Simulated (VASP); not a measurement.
# WS2 in VASP: single point with LDA

Aim: the single point of WS2 with LDA.

Program: VASP 6.6.1. These are calculated values, not measurements. Logs are shortened: lines on timing, memory, paths and dates and some standing lists are left out, and cuts for length are marked.

## 1. The cell of the first run

The cell holds a sheet with vacuum, 3 atoms: a = 3.126 Å, b = 3.126 Å, c = 30.080 Å, α = 90.00°, β = 90.00°, γ = 120.00°.

## 2. Single point, LDA

Input file INCAR:

```
PREC = Accurate ; ENCUT = 400
EDIFF = 1E-6 ; ISMEAR = 0
SIGMA = 0.03 ; LREAL = F
LASPH = T ; NELM = 120
ALGO = Normal ; ISIF = 2
LWAVE = F ; LCHARG = F
LDIPOL = T ; IDIPOL = 3
DIPOL = 0.5 0.5 0.285 ; NBANDS = 20
GGA_COMPAT = F ; NELMDL = -8
```

Input file KPOINTS:

```
regular mesh
0
Gamma
  12 12 1
```

Input file POSCAR:

```
WS2
1.0
    3.1255545679      0.0000000000      0.0000000000
   -1.5627772840      2.7068096567      0.0000000000
    0.0000000000      0.0000000000     30.0800000023
S W
2 1
Direct
    0.6666666667      0.3333333333      0.2330362281
    0.6666666667      0.3333333333      0.3367776017
    0.3333333333      0.6666666667      0.2849069149
```

Potentials or basis: VASP PAW LDA potentials, release 64 (S, W_sv).

Started as:

```bash
> cat potpaw_LDA.64/S/POTCAR potpaw_LDA.64/W_sv/POTCAR > POTCAR
> mpirun -np 1 vasp_std > vasp.out
```

OUTCAR:

```text
PREC = Accurate
   ENCUT = 400
   EDIFF = 1E-6
   ISMEAR = 0
   LREAL = F
   LASPH = T
   NELM = 120
   ISIF = 2
   NELMDL = -8

 ion  position               nearest neighbor table
   1  0.667  0.333  0.233-   3 2.39   3 2.39   3 2.39
   2  0.667  0.333  0.337-   3 2.39   3 2.39   3 2.39
   3  0.333  0.667  0.285-   1 2.39   2 2.39   1 2.39   2 2.39   1 2.39   2 2.39

  LATTYP: Found a hexagonal cell.
 ALAT       =     3.1255545679
 C/A-ratio  =     9.6238921282

  Lattice vectors:

 A1 = (   3.1255545679,   0.0000000000,   0.0000000000)
 A2 = (  -1.5627772840,   2.7068096567,   0.0000000000)
 A3 = (   0.0000000000,   0.0000000000,  30.0800000023)

Analysis of symmetry for initial positions (statically):
=====================================================================
 Subroutine PRICEL returns:
 Original cell was already a primitive cell.

 Routine SETGRP: Setting up the symmetry group for a
 hexagonal supercell.

 Subroutine GETGRP returns: Found 12 space group operations
 (whereof  6 operations were pure point group operations)
 out of a pool of 24 trial point group operations.

The static configuration has the point symmetry C_3v.
 The point group associated with its full space group is D_3h.

Analysis of symmetry for dynamics (positions and initial velocities):
=====================================================================
 Subroutine PRICEL returns:
 Original cell was already a primitive cell.

 Routine SETGRP: Setting up the symmetry group for a
 hexagonal supercell.

 Subroutine GETGRP returns: Found 12 space group operations
 (whereof  6 operations were pure point group operations)
 out of a pool of 24 trial point group operations.

The dynamic configuration has the point symmetry C_3v.
 The point group associated with its full space group is D_3h.

 Subroutine INISYM returns: Found 12 space group operations
 (whereof  6 operations are pure point group operations),
 and found     1 'primitive' translations

----------------------------------------------------------------------------------------

                                     Primitive cell

  volume of cell :     254.4853

  direct lattice vectors                    reciprocal lattice vectors
     3.125554568  0.000000000  0.000000000     0.319943222  0.184719306  0.000000000
    -1.562777284  2.706809657  0.000000000     0.000000000  0.369438611  0.000000000
     0.000000000  0.000000000 30.080000002     0.000000000  0.000000000  0.033244681

  length of vectors
     3.125554568  3.125554568 30.080000002     0.369438611  0.369438611  0.033244681

  position of ions in fractional coordinates (direct lattice)
     0.666666667  0.333333333  0.233036228
     0.666666667  0.333333333  0.336777602
     0.333333333  0.666666667  0.284906915

  ion indices of the primitive-cell ions
   primitive index   ion index
                 1           1
                 2           2
                 3           3

----------------------------------------------------------------------------------------

 KPOINTS: regular mesh

Automatic generation of k-mesh.
 Grid dimensions read from file:
 generate k-points for:   12   12    1

 Generating k-lattice:

  Cartesian coordinates                     Fractional coordinates (reciprocal lattice)
     0.026661935  0.015393275  0.000000000     0.083333333  0.000000000  0.000000000
     0.000000000  0.030786551  0.000000000     0.000000000  0.083333333  0.000000000
     0.000000000  0.000000000  0.033244681     0.000000000  0.000000000  1.000000000

  Length of vectors
     0.030786551  0.030786551  0.033244681

  Shift w.r.t. Gamma in fractional coordinates (k-lattice)
     0.000000000  0.000000000  0.000000000

 Subroutine IBZKPT returns following result:
 ===========================================

 Found     19 irreducible k-points:

 Following reciprocal coordinates:
            Coordinates               Weight
  0.000000  0.000000  0.000000      1.000000
  0.083333 -0.000000  0.000000      6.000000
  0.166667 -0.000000  0.000000      6.000000
  0.250000 -0.000000  0.000000      6.000000
  0.333333 -0.000000  0.000000      6.000000
  0.416667 -0.000000  0.000000      6.000000
[... 11 lines left out ...]
  0.333333  0.250000  0.000000     12.000000
  0.333333  0.333333  0.000000      2.000000
   k-points           NKPTS =     19   k-points in BZ     NKDIM =     19   number of bands    NBANDS=     20
   number of dos      NEDOS =    301   number of ions     NIONS =      3
   total plane-waves  NPLWV =  78400
   dimension x,y,z NGX =    20 NGY =   20 NGZ =  196
   dimension x,y,z NGXF=    40 NGYF=   40 NGZF=  392
   ions per type =               2   1
   NGX,Y,Z   is equivalent  to a cutoff of  10.64, 10.64, 10.83 a.u.
   NGXF,Y,Z  is equivalent  to a cutoff of  21.28, 21.28, 21.67 a.u.
 SYSTEM =  unknown system
   PREC   = accura    normal or accurate (medium, high low for compatibility)
   ISTART =      0    job   : 0-new  1-cont  2-samecut
   ICHARG =      2    charge: 1-file 2-atom 10-const
   ISPIN  =      1    spin polarized calculation?
   LNONCOLLINEAR =      F non collinear calculations
   LSORBIT =      F    spin-orbit coupling
   LASPH  =      T    aspherical Exc in radial PAW
   ENCUT  =  400.0 eV  29.40 Ry    5.42 a.u.   5.10  5.10 49.05*2*pi/ulx,y,z
   NELM   =    120;   NELMIN=  2; NELMDL= -8     # of ELM steps
   EDIFF  = 0.1E-05   stopping-criterion for ELM
   LREAL  =      F    real-space projection
   EDIFFG = 0.1E-04   stopping-criterion for IOM
   NSW    =      0    number of steps for IOM
   IBRION =     -1    ionic relax: 0-MD 1-quasi-New 2-CG
   NFREE  =      0    steps in history (QN), initial steepest desc. (CG)
   ISIF   =      2    stress and relaxation
   ISYM   =      2    0-nonsym 1-usesym 2-fastsym
   POTIM  = 0.5000    time-step for ionic-motion
   TEBEG  =    0.0;   TEEND  =   0.0 temperature during run
   PSTRESS=    0.0 pullay stress
   NELECT =      26.0000    total number of electrons
   NUPDOWN=      -1.0000    fix difference up-down
   EMIN   =  10.00;   EMAX   =-10.00  energy-range for DOS
   EFERMI =   0.00;   METHOD = LEGACY
   ISMEAR =     0;   SIGMA  =   0.03  broadening in eV -4-tet -1-fermi 0-gaus
   EFERMI_NEDOS =   21; number of points for ismear=-14 and -15
   IALGO  =     38    algorithm
   IMIX   =      4    mixing-type and parameters
     AMIX     =   0.40;   BMIX     =  1.00
     AMIX_MAG =   1.60;   BMIX_MAG =  1.00
  volume/ion in A,a.u.               =      84.83       572.45
  Fermi-wavevector in a.u.,A,eV,Ry     =   0.765324  1.446252  7.969206  0.585720
  Thomas-Fermi vector in A             =   1.865419
   LORBIT       =      0    0 simple, 1 ext, 2 COOP (PROOUT), +10 PAW based schemes
   GGA     = CA    functional components
   LHFCALC =     F    Hartree Fock is set to
   AEXX    =    0.0000 exact exchange contribution
   IVDW    =     0    specifies the selected vdW correction
   LEPSILON=     F    determine dielectric tensor
   LRPA    =     F    only Hartree local field effects (RPA)
 non-spin polarized calculation
 Gauss-broadening in eV      SIGMA  =   0.03
  energy-cutoff  :      400.00
  volume of cell :      254.49
 maximum number of plane-waves:      4655
   NGX = 11   NGY = 11   NGZ = 99

 dipolmoment           0.000000      0.000000     -0.000022 electrons x Angstroem

 number of electron      26.0000003 magnetization

 dipolmoment           0.000000      0.000000      0.000011 electrons x Angstroem

 Free energy of the ion-electron system (eV)
  ---------------------------------------------------
  ext. energy  EPLUGINS =         0.00000000
  ---------------------------------------------------
  free energy    TOTEN  =       -26.15113715 eV

  energy without entropy =      -26.15113715  energy(sigma->0) =      -26.15113715

 E-fermi :  -3.1268     XC(G=0):  -2.6901

 val. band max:       -3.3019628166   @ k =   0.3333   0.3333   0.0000
 cond. band min:      -1.3043884105   @ k =   0.3333   0.3333   0.0000
 fundamental gap:      1.9975744061
 Fermi energy:        -3.1268433252

 k-point     1 :       0.0000    0.0000    0.0000
  band No.  band energies     occupation
      1     -76.7446      2.00000
      2     -41.3088      2.00000
      3     -41.0851      2.00000
      4     -41.0851      2.00000
      5     -18.2052      2.00000
      6     -16.4653      2.00000
[... 12 lines left out ...]
     19       2.2448      0.00000
     20       2.5241      0.00000

 k-point     2 :       0.0833   -0.0000    0.0000
  band No.  band energies     occupation
      1     -76.7430      2.00000
      2     -41.3036      2.00000
      3     -41.1138      2.00000
      4     -41.0917      2.00000
      5     -18.0804      2.00000
      6     -16.4208      2.00000
[... 12 lines left out ...]
     19       2.3871      0.00000
     20       2.7773      0.00000

 k-point     3 :       0.1667   -0.0000    0.0000
  band No.  band energies     occupation
      1     -76.7389      2.00000
      2     -41.2893      2.00000
      3     -41.1913      2.00000
      4     -41.1097      2.00000
      5     -17.7247      2.00000
      6     -16.2943      2.00000
[... 12 lines left out ...]
     19       2.7982      0.00000
     20       3.2315      0.00000

 k-point     4 :       0.2500   -0.0000    0.0000
  band No.  band energies     occupation
      1     -76.7332      2.00000
      2     -41.2956      2.00000
      3     -41.2698      2.00000
      4     -41.1341      2.00000
      5     -17.1949      2.00000
      6     -16.1080      2.00000
[... 12 lines left out ...]
     19       3.4176      0.00000
     20       3.9226      0.00000

 k-point     5 :       0.3333   -0.0000    0.0000
  band No.  band energies     occupation
      1     -76.7275      2.00000
      2     -41.3981      2.00000
      3     -41.2502      2.00000
      4     -41.1584      2.00000
      5     -16.5913      2.00000
      6     -15.9025      2.00000
[... 12 lines left out ...]
     19       3.9944      0.00000
     20       4.2517      0.00000

 k-point     6 :       0.4167   -0.0000    0.0000
  band No.  band energies     occupation
      1     -76.7234      2.00000
      2     -41.4721      2.00000
      3     -41.2358      2.00000
      4     -41.1761      2.00000
      5     -16.0757      2.00000
      6     -15.7366      2.00000
[... 12 lines left out ...]
     19       4.2237      0.00000
     20       4.4660      0.00000

 k-point     7 :       0.5000   -0.0000    0.0000
  band No.  band energies     occupation
      1     -76.7218      2.00000
      2     -41.4989      2.00000
      3     -41.2305      2.00000
      4     -41.1826      2.00000
      5     -15.8637      2.00000
      6     -15.6719      2.00000
[... 12 lines left out ...]
     19       4.3547      0.00000
     20       4.7129      0.00000
[... 162 lines left out ...]
 k-point    15 :       0.3333    0.1667    0.0000
  band No.  band energies     occupation
      1     -76.7218      2.00000
      2     -41.4474      2.00000
      3     -41.2365      2.00000
      4     -41.2306      2.00000
      5     -15.8893      2.00000
      6     -15.6471      2.00000
[... 12 lines left out ...]
     19       5.0957      0.00000
     20       5.2380      0.00000

 k-point    16 :       0.4167    0.1667    0.0000
  band No.  band energies     occupation
      1     -76.7205      2.00000
      2     -41.4653      2.00000
      3     -41.2478      2.00000
      4     -41.2260      2.00000
      5     -15.7019      2.00000
      6     -15.5835      2.00000
[... 12 lines left out ...]
     19       5.5379      0.00000
     20       5.9508      0.00000

 k-point    17 :       0.2500    0.2500    0.0000
  band No.  band energies     occupation
      1     -76.7218      2.00000
      2     -41.4230      2.00000
      3     -41.2618      2.00000
      4     -41.2306      2.00000
      5     -15.8976      2.00000
      6     -15.6387      2.00000
[... 12 lines left out ...]
     19       4.8993      0.00000
     20       5.2658      0.00000

 k-point    18 :       0.3333    0.2500    0.0000
  band No.  band energies     occupation
      1     -76.7198      2.00000
      2     -41.4278      2.00000
      3     -41.3034      2.00000
      4     -41.2234      2.00000
      5     -15.6082      2.00000
      6     -15.5287      2.00000
[... 12 lines left out ...]
     19       4.6147      0.00000
     20       5.8537      0.00000

 k-point    19 :       0.3333    0.3333    0.0000
  band No.  band energies     occupation
      1     -76.7190      2.00000
      2     -41.3949      2.00000
      3     -41.3538      2.00000
      4     -41.2208      2.00000
      5     -15.5025      2.00000
      6     -15.4809      2.00000
[... 12 lines left out ...]
     19       3.9648      0.00000
     20       6.0107      0.00000

------------------------ aborting loop because EDIFF is reached ----------------------------------------

 vacuum level on the upper side and lower side of the slab       (xc-potential included)        -0.007        -0.008

  FORCE on cell =-STRESS in cart. coord.  units (eV):
  Direction    XX          YY          ZZ          XY          YZ          ZX
  --------------------------------------------------------------------------------------
  -------------------------------------------------------------------------------------
  Total        0.1342670      0.1342670      0.1386776     -0.0000000      0.0000000      0.0000000
  in kB        0.8453124      0.8453124      0.8730803     -0.0000000      0.0000000      0.0000000
  external PRESSURE =       0.8545684 kB  Pullay stress =       0.0000000 kB

 VOLUME and BASIS-vectors are now :
 -----------------------------------------------------------------------------
  energy-cutoff  :      400.00
  volume of cell :      254.49
      direct lattice vectors                 reciprocal lattice vectors
     3.125554568  0.000000000  0.000000000     0.319943222  0.184719306  0.000000000
    -1.562777284  2.706809657  0.000000000     0.000000000  0.369438611  0.000000000
     0.000000000  0.000000000 30.080000002     0.000000000  0.000000000  0.033244681

 POSITION                                       TOTAL-FORCE (eV/Angst)
 -----------------------------------------------------------------------------------
      1.56278      0.90227      7.00973         0.000000     -0.000000     -0.053364
      1.56278      0.90227     10.13027         0.000000     -0.000000      0.053364
     -0.00000      1.80454      8.57000        -0.000000      0.000000      0.000000
 -----------------------------------------------------------------------------------
    total drift:                                0.000001     -0.000000      0.000365

  FREE ENERGIE OF THE ION-ELECTRON SYSTEM (eV)
  ---------------------------------------------------
  free  energy   TOTEN  =       -26.1511371537 eV

  energy  without entropy=      -26.1511371537  energy(sigma->0) =      -26.15113715

 vacuum level on the upper side and lower side of the slab         2.626         2.626
```

It took 97 s on 1 thread of Intel Xeon 8481C, shared host; peak memory 0.23 GiB.

Results:

- Free energy: -26.1511 eV
- Largest force: 0.053 eV/Å
- Band gap on the k mesh: 2.00 eV

Forces in eV/Å, atoms in the order of the input:
```
S    0.000  0.000 -0.053
S    0.000  0.000  0.053
W    0.000  0.000  0.000
```

Levels at points of the mesh, in eV from the valence-band top:
```
           k point  band 11  band 12  band 13  band 14  band 15  band 16
(0.00, 0.00, 0.00)    -1.56    -1.56    -0.16     3.06     3.06     3.25
(0.50, 0.00, 0.00)    -2.17    -1.12    -0.92     3.07     3.48     4.11
```

Caveat: spin-orbit coupling is left out, which moves the levels of the heavy elements.
